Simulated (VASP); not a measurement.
Here is a VASP 6.6.1 calculation.

Contents of INCAR:

```
  ALGO = Fast
  EDIFF = 1E-6
  ENCUT = 520
  GGA = PS
  ISIF = 2
  ISMEAR = 0
  IVDW = 12
  LASPH = True
  LCHARG = True
  LELF = True
  LREAL = False
  LVHAR = True
  LWAVE = False
  NBANDS = 13
  NELM = 60
  PREC = Accurate
  SIGMA = 0.15
```

File KPOINTS:

```
k-points
0
Gamma
  26 26 26
```

File POSCAR:

```
Sn
1.0
   -1.8471171025      1.7541662562      1.9334828312
    1.8471171025     -1.7541662562      1.9334828312
    1.8471171025      1.7541662562     -1.9334828312
Sn
1
Direct
    0.0000000000      0.0000000000      0.0000000000
```

Potentials or basis: VASP PAW PBE potentials, release 64 (Sn_d).

Command:

```console
$ cat potpaw_PBE.64/Sn_d/POTCAR > POTCAR
$ mpirun -np 1 vasp_std > vasp.out
```

Question: Estimate the pressure.

Answer: -0.2 GPa.

Question: Estimate the band gap on the k mesh.

Answer: Zero (bands 7 and 8 overlap by 10.95 eV).

Question: Estimate the dispersion energy per atom.

Answer: -0.424 eV.

Stress tensor (GPa, compression positive):
```
 0.17  0.00  0.00
 0.00 -0.58  0.00
 0.00  0.00 -0.09
```

Caveat: the PAW data sets were made with another functional, which shifts forces and pressure a little; spin-orbit coupling is left out, which moves the levels of the heavy elements.

The PBEsol+D3(BJ) single point behind this needed 7.5 min on one MPI rank of Intel Xeon 8481C. The host was shared with other jobs, which can slow a run.
